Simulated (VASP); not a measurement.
# HfZr4C3 (R-3m) in VASP: single point with PBE

Aim: the single point of HfZr4C3 with PBE.

Program: VASP 6.6.1. These are calculated values, not measurements. Logs are shortened: lines on timing, memory, paths and dates and some standing lists are left out, and cuts for length are marked.

## (1) The cell of the first run

It takes space group R-3m (No. 166, trigonal). Conventional cell: a = 6.834 Å, b = 6.834 Å, c = 8.964 Å, α = 90.00°, β = 90.00°, γ = 120.00°. Zr (site symmetry 2/m) has 4 C at 2.47 Å and 10 Zr at 2.47 to 3.58 Å and 4 Hf at 3.42 to 3.58 Å within 3.6 Å. Within 3.6 Å of Zr (site symmetry -3m) lie 6 Zr at 2.47 Å and 12 C at 3.42 to 3.58 Å. Hf (site symmetry -3m) has 6 C at 2.47 Å and 12 Zr at 3.42 to 3.58 Å within 3.6 Å. Within 3.6 Å of C (site symmetry 2/m) lie 8 Zr at 2.47 to 3.58 Å and 2 Hf at 2.47 Å and 8 C at 3.42 to 3.58 Å.

The cell was generated, and may not be a known phase.

## (2) Single point, PBE

INCAR reads:

```
PREC = Accurate ; ENCUT = 600
EDIFF = 1E-6 ; ISMEAR = 0
SIGMA = 0.2 ; LREAL = F
LASPH = T ; NELM = 120
ALGO = Normal ; ISIF = 2
LWAVE = F ; LCHARG = F
GGA = PE ; NBANDS = 45
GGA_COMPAT = F
```

KPOINTS reads:

```
Automatic mesh
0
Gamma
  3 3 3
```

POSCAR reads:

```
HfZr4C3
1.0
    3.4167651975      1.9726703065      2.9880176960
   -3.4167651975      1.9726703065      2.9880176960
    0.0000000000     -3.9453406131      2.9880176960
Zr Hf C
4 1 3
Direct
    0.5000000000      0.5000000000      0.0000000000
    0.0000000000      0.5000000000      0.5000000000
    0.5000000000      0.0000000000      0.5000000000
    0.5000000000      0.5000000000      0.5000000000
    0.0000000000      0.0000000000      0.0000000000
    0.0000000000      0.0000000000      0.5000000000
    0.5000000000      0.0000000000      0.0000000000
    0.0000000000      0.5000000000      0.0000000000
```

Potentials or basis: VASP PAW PBE potentials, release 64 (Zr_sv, Hf_pv, C).

On the command line:

```sh
$ cat potpaw_PBE.64/Zr_sv/POTCAR potpaw_PBE.64/Hf_pv/POTCAR potpaw_PBE.64/C/POTCAR > POTCAR
$ mpirun -np 1 vasp_std > vasp.out
```

OUTCAR:

```text
PREC = Accurate
   ENCUT = 600
   EDIFF = 1E-6
   ISMEAR = 0
   LREAL = F
   LASPH = T
   NELM = 120
   ISIF = 2
   GGA = PE

 ion  position               nearest neighbor table
   1  0.500  0.500  0.000-   7 2.47   8 2.47   7 2.47   8 2.47   4 2.47   4 2.47   3 3.42   3 3.42
                             2 3.42   2 3.42   5 3.42   5 3.42   5 3.58   5 3.58   3 3.58   3 3.58
   2  0.000  0.500  0.500-   4 2.47   6 2.47   6 2.47   4 2.47   8 2.47   8 2.47   5 3.42   5 3.42
                             1 3.42   1 3.42   3 3.42   3 3.42   3 3.58   3 3.58   5 3.58   5 3.58
   3  0.500  0.000  0.500-   4 2.47   6 2.47   4 2.47   6 2.47   7 2.47   7 2.47   1 3.42   5 3.42
                             5 3.42   1 3.42   2 3.42   2 3.42   2 3.58   2 3.58   5 3.58   1 3.58
   4  0.500  0.500  0.500-   2 2.47   3 2.47   3 2.47   2 2.47   1 2.47   1 2.47
   5  0.000  0.000  0.000-   7 2.47   8 2.47   8 2.47   7 2.47   6 2.47   6 2.47   2 3.42   3 3.42
                             3 3.42   2 3.42   1 3.42   1 3.42   1 3.58   1 3.58   2 3.58   2 3.58
   6  0.000  0.000  0.500-   2 2.47   3 2.47   2 2.47   3 2.47   5 2.47   5 2.47
   7  0.500  0.000  0.000-   1 2.47   5 2.47   1 2.47   5 2.47   3 2.47   3 2.47
   8  0.000  0.500  0.000-   1 2.47   5 2.47   5 2.47   1 2.47   2 2.47   2 2.47

  LATTYP: Found a trigonal (rhomboedric) cell.
 ALAT       =     4.9491375314
 COS(alpha) =     0.0467622780

  Lattice vectors:

 A1 = (   3.4167651975,   1.9726703065,   2.9880176960)
 A2 = (  -3.4167651975,   1.9726703065,   2.9880176960)
 A3 = (   0.0000000000,  -3.9453406131,   2.9880176960)

Analysis of symmetry for initial positions (statically):
=====================================================================
 Subroutine PRICEL returns:
 Original cell was already a primitive cell.

 Routine SETGRP: Setting up the symmetry group for a
 trigonal (rhombohedral) supercell.

 Subroutine GETGRP returns: Found 12 space group operations
 (whereof 12 operations were pure point group operations)
 out of a pool of 12 trial point group operations.

The static configuration has the point symmetry D_3d.

Analysis of symmetry for dynamics (positions and initial velocities):
=====================================================================
 Subroutine PRICEL returns:
 Original cell was already a primitive cell.

 Routine SETGRP: Setting up the symmetry group for a
 trigonal (rhombohedral) supercell.

 Subroutine GETGRP returns: Found 12 space group operations
 (whereof 12 operations were pure point group operations)
 out of a pool of 12 trial point group operations.

The dynamic configuration has the point symmetry D_3d.

 Subroutine INISYM returns: Found 12 space group operations
 (whereof 12 operations are pure point group operations),
 and found     1 'primitive' translations

----------------------------------------------------------------------------------------

                                     Primitive cell

  volume of cell :     120.8381

  direct lattice vectors                    reciprocal lattice vectors
     3.416765198  1.972670306  2.988017696     0.146337243  0.084487847  0.111556680
    -3.416765198  1.972670306  2.988017696    -0.146337243  0.084487847  0.111556680
     0.000000000 -3.945340613  2.988017696     0.000000000 -0.168975694  0.111556680

  length of vectors
     4.949137531  4.949137531  4.949137531     0.202478833  0.202478833  0.202478833

  position of ions in fractional coordinates (direct lattice)
     0.500000000  0.500000000  0.000000000
     0.000000000  0.500000000  0.500000000
     0.500000000  0.000000000  0.500000000
     0.500000000  0.500000000  0.500000000
     0.000000000  0.000000000  0.000000000
     0.000000000  0.000000000  0.500000000
     0.500000000  0.000000000  0.000000000
     0.000000000  0.500000000  0.000000000

  ion indices of the primitive-cell ions
   primitive index   ion index
                 1           1
                 2           2
                 3           3
                 4           4
                 5           5
                 6           6
                 7           7
                 8           8

----------------------------------------------------------------------------------------

 KPOINTS: Automatic mesh

Automatic generation of k-mesh.
 Grid dimensions read from file:
 generate k-points for:    3    3    3

 Generating k-lattice:

  Cartesian coordinates                     Fractional coordinates (reciprocal lattice)
     0.048779081  0.028162616  0.037185560     0.333333333  0.000000000  0.000000000
    -0.048779081  0.028162616  0.037185560     0.000000000  0.333333333  0.000000000
     0.000000000 -0.056325231  0.037185560    -0.000000000 -0.000000000  0.333333333

  Length of vectors
     0.067492944  0.067492944  0.067492944

  Shift w.r.t. Gamma in fractional coordinates (k-lattice)
     0.000000000  0.000000000  0.000000000

 Subroutine IBZKPT returns following result:
 ===========================================

 Found      6 irreducible k-points:

 Following reciprocal coordinates:
            Coordinates               Weight
  0.000000  0.000000  0.000000      1.000000
  0.333333 -0.000000 -0.000000      6.000000
  0.333333  0.333333 -0.000000      6.000000
 -0.333333  0.333333  0.000000      6.000000
  0.333333  0.333333  0.333333      2.000000
 -0.333333  0.333333  0.333333      6.000000
   k-points           NKPTS =      6   k-points in BZ     NKDIM =      6   number of bands    NBANDS=     45
   number of dos      NEDOS =    301   number of ions     NIONS =      8
   total plane-waves  NPLWV =  64000
   dimension x,y,z NGX =    40 NGY =   40 NGZ =   40
   dimension x,y,z NGXF=    80 NGYF=   80 NGZF=   80
   ions per type =               4   1   3
   NGX,Y,Z   is equivalent  to a cutoff of  13.44, 13.44, 13.44 a.u.
   NGXF,Y,Z  is equivalent  to a cutoff of  26.87, 26.87, 26.87 a.u.
 SYSTEM =  unknown system
   PREC   = accura    normal or accurate (medium, high low for compatibility)
   ISTART =      0    job   : 0-new  1-cont  2-samecut
   ICHARG =      2    charge: 1-file 2-atom 10-const
   ISPIN  =      1    spin polarized calculation?
   LNONCOLLINEAR =      F non collinear calculations
   LSORBIT =      F    spin-orbit coupling
   LASPH  =      T    aspherical Exc in radial PAW
   ENCUT  =  600.0 eV  44.10 Ry    6.64 a.u.   9.88  9.88  9.88*2*pi/ulx,y,z
   NELM   =    120;   NELMIN=  2; NELMDL= -5     # of ELM steps
   EDIFF  = 0.1E-05   stopping-criterion for ELM
   LREAL  =      F    real-space projection
   EDIFFG = 0.1E-04   stopping-criterion for IOM
   NSW    =      0    number of steps for IOM
   IBRION =     -1    ionic relax: 0-MD 1-quasi-New 2-CG
   NFREE  =      0    steps in history (QN), initial steepest desc. (CG)
   ISIF   =      2    stress and relaxation
   ISYM   =      2    0-nonsym 1-usesym 2-fastsym
   POTIM  = 0.5000    time-step for ionic-motion
   TEBEG  =    0.0;   TEEND  =   0.0 temperature during run
   PSTRESS=    0.0 pullay stress
   NELECT =      70.0000    total number of electrons
   NUPDOWN=      -1.0000    fix difference up-down
   EMIN   =  10.00;   EMAX   =-10.00  energy-range for DOS
   EFERMI =   0.00;   METHOD = LEGACY
   ISMEAR =     0;   SIGMA  =   0.20  broadening in eV -4-tet -1-fermi 0-gaus
   EFERMI_NEDOS =   21; number of points for ismear=-14 and -15
   IALGO  =     38    algorithm
   IMIX   =      4    mixing-type and parameters
     AMIX     =   0.40;   BMIX     =  1.00
     AMIX_MAG =   1.60;   BMIX_MAG =  1.00
  volume/ion in A,a.u.               =      15.10       101.93
  Fermi-wavevector in a.u.,A,eV,Ry     =   1.364707  2.578923 25.339842  1.862426
  Thomas-Fermi vector in A             =   2.491000
   LORBIT       =      0    0 simple, 1 ext, 2 COOP (PROOUT), +10 PAW based schemes
   GGA     = PE    functional components
   LHFCALC =     F    Hartree Fock is set to
   AEXX    =    0.0000 exact exchange contribution
   IVDW    =     0    specifies the selected vdW correction
   LEPSILON=     F    determine dielectric tensor
   LRPA    =     F    only Hartree local field effects (RPA)
 non-spin polarized calculation
 Gauss-broadening in eV      SIGMA  =   0.20
  energy-cutoff  :      600.00
  volume of cell :      120.84
 maximum number of plane-waves:      4065
   NGX = 19   NGY = 19   NGZ = 19

 number of electron      70.0000004 magnetization

 Free energy of the ion-electron system (eV)
  ---------------------------------------------------
  ext. energy  EPLUGINS =         0.00000000
  ---------------------------------------------------
  free energy    TOTEN  =       -67.54481560 eV

  energy without entropy =      -67.30230278  energy(sigma->0) =      -67.42355919

 E-fermi :   8.8868     XC(G=0): -11.8532

 val. band max:        8.8667601456   @ k =   0.3333   0.3333   0.3333
 cond. band min:       8.9170183293   @ k =  -0.3333   0.3333   0.0000
 fundamental gap:      0.0502581836
 Fermi energy:         8.8867727447

 k-point     1 :       0.0000    0.0000    0.0000
  band No.  band energies     occupation
      1     -40.0067      2.00000
      2     -39.5967      2.00000
      3     -39.5967      2.00000
      4     -38.6204      2.00000
      5     -21.7369      2.00000
      6     -21.7369      2.00000
[... 37 lines left out ...]
     44      12.9176      0.00000
     45      12.9178      0.00000

 k-point     2 :       0.3333   -0.0000   -0.0000
  band No.  band energies     occupation
      1     -39.9325      2.00000
      2     -39.6145      2.00000
      3     -39.5966      2.00000
      4     -38.6991      2.00000
      5     -21.7358      2.00000
      6     -21.7353      2.00000
[... 37 lines left out ...]
     44      12.7532      0.00000
     45      13.2308      0.00000

 k-point     3 :       0.3333    0.3333   -0.0000
  band No.  band energies     occupation
      1     -39.8504      2.00000
      2     -39.6125      2.00000
      3     -39.6124      2.00000
      4     -38.7896      2.00000
      5     -21.7391      2.00000
      6     -21.7346      2.00000
[... 37 lines left out ...]
     44      12.0043      0.00000
     45      13.0366      0.00000

 k-point     4 :      -0.3333    0.3333    0.0000
  band No.  band energies     occupation
      1     -39.8481      2.00000
      2     -39.6210      2.00000
      3     -39.6070      2.00000
      4     -38.7889      2.00000
      5     -21.7369      2.00000
      6     -21.7348      2.00000
[... 37 lines left out ...]
     44      12.0836      0.00000
     45      13.0147      0.00000

 k-point     5 :       0.3333    0.3333    0.3333
  band No.  band energies     occupation
      1     -39.7625      2.00000
      2     -39.6124      2.00000
      3     -39.6124      2.00000
      4     -38.8998      2.00000
      5     -21.7405      2.00000
      6     -21.7405      2.00000
[... 37 lines left out ...]
     44      12.4466      0.00000
     45      12.5516      0.00000

 k-point     6 :      -0.3333    0.3333    0.3333
  band No.  band energies     occupation
      1     -39.7533      2.00000
      2     -39.6236      2.00000
      3     -39.6124      2.00000
      4     -38.8978      2.00000
      5     -21.7397      2.00000
      6     -21.7373      2.00000
[... 37 lines left out ...]
     44      12.1363      0.00000
     45      12.6436      0.00000

------------------------ aborting loop because EDIFF is reached ----------------------------------------

  FORCE on cell =-STRESS in cart. coord.  units (eV):
  Direction    XX          YY          ZZ          XY          YZ          ZX
  --------------------------------------------------------------------------------------
  -------------------------------------------------------------------------------------
  Total        0.3065643      0.3065643      0.2875298      0.0000000     -0.0000000     -0.0000000
  in kB        4.0646959      4.0646959      3.8123199      0.0000000     -0.0000000     -0.0000000
  external PRESSURE =       3.9805706 kB  Pullay stress =       0.0000000 kB

 VOLUME and BASIS-vectors are now :
 -----------------------------------------------------------------------------
  energy-cutoff  :      600.00
  volume of cell :      120.84
      direct lattice vectors                 reciprocal lattice vectors
     3.416765198  1.972670306  2.988017696     0.146337243  0.084487847  0.111556680
    -3.416765198  1.972670306  2.988017696    -0.146337243  0.084487847  0.111556680
     0.000000000 -3.945340613  2.988017696     0.000000000 -0.168975694  0.111556680

 POSITION                                       TOTAL-FORCE (eV/Angst)
 -----------------------------------------------------------------------------------
      0.00000      1.97267      2.98802         0.000000     -0.000000     -0.000000
     -1.70838     -0.98634      2.98802        -0.000000     -0.000000     -0.000000
      1.70838     -0.98634      2.98802         0.000000      0.000000      0.000000
      0.00000     -0.00000      4.48203        -0.000000      0.000000     -0.000000
      0.00000      0.00000      0.00000        -0.000000      0.000000     -0.000000
      0.00000     -1.97267      1.49401        -0.000000     -0.000000     -0.000000
      1.70838      0.98634      1.49401        -0.000000     -0.000000     -0.000000
     -1.70838      0.98634      1.49401        -0.000000     -0.000000     -0.000000
 -----------------------------------------------------------------------------------
    total drift:                               -0.000000      0.000000     -0.000000

  FREE ENERGIE OF THE ION-ELECTRON SYSTEM (eV)
  ---------------------------------------------------
  free  energy   TOTEN  =       -67.5448155967 eV

  energy  without entropy=      -67.3023027806  energy(sigma->0) =      -67.42355919
```

It took 75 s on 1 thread of Intel Xeon (Emerald Rapids), shared host; peak memory 0.26 GiB.

What came out:

- Free energy: -67.5448 eV
- Pressure: 0.4 GPa
- Band gap on the k mesh: zero (bands 35 and 36 overlap by 0.08 eV)

Caveat: the k points lie up to 0.42 Å⁻¹ apart; spin-orbit coupling is left out, which moves the levels of the heavy elements.

The gap in the log of VASP goes by the Fermi energy; the results here count the filled bands.